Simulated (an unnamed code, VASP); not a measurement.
## Two plane-wave programs on Mg3MoN4

Contents of INCAR:

```
ALGO = Normal
EDIFF = 1E-8
ENCUT = 520
GGA = PE
ISIF = 2
ISMEAR = -1
LASPH = True
LCHARG = False
LEFG = True
LREAL = Auto
LWAVE = False
NBANDS = 54
NELM = 100
PREC = Accurate
SIGMA = 0.02
```

The input KPOINTS:

```
k-points
0
Gamma
  5 5 5
```

Contents of POSCAR:

```
Mg3MoN4
1.0
    4.6041921457     -3.5859710000      0.0000000000
    4.6041921457      3.5859710000      0.0000000000
   -0.0678583663      0.0000000000      6.0702153167
Mg Mo N
6 2 8
Direct
    0.1504280000      0.6146740000      0.1684980000
    0.8495720000      0.3853260000      0.8315020000
    0.3853260000      0.8495720000      0.8315020000
    0.6146740000      0.1504280000      0.1684980000
    0.1139650000      0.1139650000      0.3239440000
    0.8860350000      0.8860350000      0.6760560000
    0.6698080000      0.6698080000      0.3297720000
    0.3301920000      0.3301920000      0.6702280000
    0.1235280000      0.1235280000      0.6824550000
    0.8764720000      0.8764720000      0.3175450000
    0.6013760000      0.1520450000      0.8197450000
    0.3986240000      0.8479550000      0.1802550000
    0.8479550000      0.3986240000      0.1802550000
    0.1520450000      0.6013760000      0.8197450000
    0.3561760000      0.3561760000      0.3669260000
    0.6438240000      0.6438240000      0.6330740000
```

Input for the unnamed code:

```yaml
crystal:
  lattice:
    - [4.6041921457, -3.585971, 0.0]
    - [4.6041921457, 3.585971, 0.0]
    - [-0.0678583663, 0.0, 6.0702153167]
  atoms:
    - { symbol: Mg, position: [0.150428, 0.614674, 0.168498] }
    - { symbol: Mg, position: [0.849572, 0.385326, 0.831502] }
    - { symbol: Mg, position: [0.385326, 0.849572, 0.831502] }
    - { symbol: Mg, position: [0.614674, 0.150428, 0.168498] }
    - { symbol: Mg, position: [0.113965, 0.113965, 0.323944] }
    - { symbol: Mg, position: [0.886035, 0.886035, 0.676056] }
    - { symbol: Mo, position: [0.669808, 0.669808, 0.329772] }
    - { symbol: Mo, position: [0.330192, 0.330192, 0.670228] }
    - { symbol: "N", position: [0.123528, 0.123528, 0.682455] }
    - { symbol: "N", position: [0.876472, 0.876472, 0.317545] }
    - { symbol: "N", position: [0.601376, 0.152045, 0.819745] }
    - { symbol: "N", position: [0.398624, 0.847955, 0.180255] }
    - { symbol: "N", position: [0.847955, 0.398624, 0.180255] }
    - { symbol: "N", position: [0.152045, 0.601376, 0.819745] }
    - { symbol: "N", position: [0.356176, 0.356176, 0.366926] }
    - { symbol: "N", position: [0.643824, 0.643824, 0.633074] }
kpoints:
  mp_grid: { grid: [5, 5, 5] }
scf:
  occupations: { method: fermi_dirac, width: 0.02 }
hamiltonian:
  xc: pbe
  pseudopotentials: { kind: paw }
output:
  forces: true
  stress: true
  populations: true
  efg:
    quadrupole_moments_barn: { Mg: 0.1994, Mo: -0.022, "N": 0.02044 }
    contact_densities: true
```

Alike in both runs: task electric field gradients; functional PBE; k mesh 5 × 5 × 5; occupations fermi-dirac, width 0.02 eV; no spin polarisation.

|  | VASP | unnamed code |
| --- | --- | --- |
| version | VASP 6.6.1 | unnamed code |
| potentials or method | VASP PAW PBE potentials, release 64 (Mg, Mo_sv, N) | plane-wave PAW, scalar-relativistic |
| plane-wave cutoff (eV) | 520 | 420 |
| valence electrons in the cell | 80 | 128 |

|  | VASP | unnamed code | unnamed code less VASP |
| --- | --- | --- | --- |
| gap on the k mesh at the Fermi level (eV) | 1.74 | 1.75 | +0.003 |
| pressure (GPa) | -1.3 | -1.1 | +0.21 |
| traceless stress, the component that is largest in VASP (GPa) | 0.17 | 0.13 | -0.043 |
| rms of the force components (eV/Å) | 0.088 | 0.105 | +0.0162 |
| size of Vzz on the site where it differs most (V/Å²) | 6.2 | 8.9 | +2.68 |

Atom by atom the forces differ by 0.019 eV/Å (rms over components). VASP's potentials hold 80 valence electrons a cell and the unnamed code's 128, so a difference there can come from the potentials and not from the codes.

Time and hardware:

- unnamed code: 54 s of wall time on 1 thread of an Intel Xeon Platinum 8259CL (Skylake/Cascade Lake), started by `dft run input.yaml --threads 1 --pin off --max-ram 2560MiB --backend cpu --events-out ev --progress --plain --runs-dir out`.

Each run was timed once on a shared host, so it is rough. A run may also have computed things that aren't shown. The unnamed code was a development build. These times show the scale of the cost.
